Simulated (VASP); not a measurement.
Runs of VASP 6.6.1 on Na2S. The structure is that of space group I4/mmm (No. 139), or close to it. The cells are those of the table. 

```csv
cell,gap on the mesh (eV),pressure (GPa)
"a = 4.618, b = 4.618, c = 4.799 Å, angles 58.7, 58.7, 62.6°, 3 atoms",2.28,-0.5
"a = 4.434, b = 4.434, c = 4.245 Å, angles 61.4, 61.4, 57.2°, 3 atoms",3.01,7.7
"a = 4.339, b = 4.339, c = 4.430 Å, angles 59.3, 59.3, 61.4°, 3 atoms",(c),7.7
"a = 4.715, b = 4.715, c = 4.430 Å, angles 62.0, 62.0, 56.0°, 3 atoms",2.36,(b)
"a = 4.618, b = 4.618, c = 4.430 Å, angles 61.3, 61.3, 57.3°, 3 atoms",2.57,1.9
"a = 4.708, b = 4.708, c = 4.799 Å, angles 59.4, 59.4, 61.3°, 3 atoms",2.21,-1.5
"a = 4.715, b = 4.715, c = 4.984 Å, angles 58.1, 58.1, 63.8°, 3 atoms",2.00,(a)
```

Alike in all rows: task single point; level PBE; potentials or basis VASP PAW PBE potentials, release 64 (Na_pv, S); no spin polarisation; k mesh 6 × 6 × 6; cutoff (eV) 500; smearing gaussian 0.05 eV.

**Question.** Fill in the values left out.

**Answer.** (a) -2.3; (b) 0.6; (c) 3.05.

Caveats: the cell stands under pressure (at least some runs).

A k mesh can miss the band edges.

Cost: 7 timed runs behind this (PBE single point; inputs of 3 atoms) took 20 to 41 s of wall time each (median 33 s), on one MPI rank of Intel Xeon 8259CL. Launch command: `mpirun -np 1 vasp_std > vasp.out`. The hosts were shared, so the times are rough.
